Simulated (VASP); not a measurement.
Write the native input for VASP 6.6.1 that does the following.

- Task: single point
- Functional: LDA
- Potentials or basis: VASP PAW LDA potentials, release 64 (Co_sv)
- Cutoff: 690 eV
- k mesh: 21 × 21 × 10
- Occupations: gaussian, width 0.1 eV
- Spin: collinear spin, ferromagnetic start
- Starting moments: [1.86, 1.86] μB
- Dipole correction: no
- Further INCAR settings: ALGO = Normal; EDIFF = 1e-06; NBANDS = 28

The structure of Co lies in POSCAR:

```
Co
1.0
    2.4293434492      0.0000000000      0.0000000000
   -1.2146717246      2.1038731415      0.0000000000
    0.0000000000      0.0000000000      3.9183771336
Co
2
Direct
    0.3333333333      0.6666666667      0.2500000000
    0.6666666667      0.3333333333      0.7500000000
```

The input as run:

INCAR

```
PREC = Accurate
ENCUT = 690
EDIFF = 1E-6
ISMEAR = 0
SIGMA = 0.1
LREAL = F
LASPH = T
NELM = 200
ALGO = Normal
ISIF = 2
LWAVE = F
LCHARG = F
ISPIN = 2
MAGMOM = 1.86 1.86
LORBIT = 11
LMAXMIX = 4
NBANDS = 28
GGA_COMPAT = F
```

KPOINTS

```
regular mesh
0
Gamma
  21 21 10
```

Potentials or basis: VASP PAW LDA potentials, release 64 (Co_sv).

The run is started by

```bash
$ cat potpaw_LDA.64/Co_sv/POTCAR > POTCAR
$ mpirun -np 1 vasp_std > vasp.out
```

Results of the run:

```
Pressure                                              : -1.3 GPa
Net moment                                            : 3.00 μB per cell
Site moments                                          : Co +1.53 μB
Valence electrons inside the program's atomic spheres : Co 15.14
```

Run time: 3.5 min on 1 thread of Intel(R) Xeon(R) 6975P-C (Granite Rapids), with other jobs on the host, peak memory 0.39 GiB.
